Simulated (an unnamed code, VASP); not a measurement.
## GaSb in VASP and in the unnamed code

File INCAR:

```
SYSTEM = GaSb
  PREC = Accurate
  ENCUT = 520
  EDIFF = 1E-7
  ISMEAR = 1
  SIGMA = 0.02
  LREAL = .FALSE.
  LASPH = .TRUE.
  NELM = 80
  ALGO = Normal
  ISIF = 2
  LWAVE = .FALSE.
  LCHARG = .FALSE.
  GGA = PE
  NBANDS = 16
```

File KPOINTS:

```
Automatic mesh
0
G
  4 4 4
  0 0 0
```

The input POSCAR:

```
GaSb
1.0
    0.0000000000      3.0538931458      3.0538931458
    3.0538931458      0.0000000000      3.0538931458
    3.0538931458      3.0538931458      0.0000000000
Ga Sb
1 1
Direct
    0.0005400000      0.0033200000      0.0072200000
    0.2598200000      0.2311600000      0.2470000000
```

Input for the unnamed code:

```yaml
crystal:
  lattice:
    - [0.0, 3.053893145762082, 3.053893145762082]
    - [3.053893145762082, 0.0, 3.053893145762082]
    - [3.053893145762082, 3.053893145762082, 0.0]
  atoms:
    - { symbol: Ga, position: [0.00054, 0.00332, 0.00722] }
    - { symbol: Sb, position: [0.25982, 0.23116, 0.247] }
basis:
  ecutwfc: 540.0
  xc_grid: 2
kpoints:
  mp_grid:
    grid: [4, 4, 4]
scf:
  convergence:
    dr2_threshold: 1.0e-09
  occupations:
    method: cold
    width: 0.02
output:
  forces: true
  stress: true
```

Alike in both runs: task single point; functional PBE; k mesh 4 × 4 × 4; no spin polarisation.

```csv
,VASP,unnamed code
version,VASP 6.6.1,unnamed code
potentials or method,"VASP PAW PBE potentials, release 64 (Ga_d, Sb), cutoff 520 eV","plane waves, PAW"
occupations,"methfessel-paxton of order 1, width 0.02 eV","cold, width 0.02 eV"
valence electrons in the cell,18,28
```

```csv
,VASP,unnamed code,unnamed code less VASP
pressure (GPa),3.7,3.6,-0.10
"traceless stress, the component that is largest in VASP (GPa)",2.26,2.23,-0.028
rms of the force components (eV/Å),0.487,0.482,-0.0054
```

Atom by atom the forces differ by 0.005 eV/Å (rms over components). VASP's potentials hold 18 valence electrons a cell and the unnamed code's 28, so a difference there can come from the potentials and not from the codes. The unnamed code's warnings: stress scf threshold loose.

The k mesh is coarse, so the values compare programs but aren't converged. Spin-orbit coupling is off throughout.
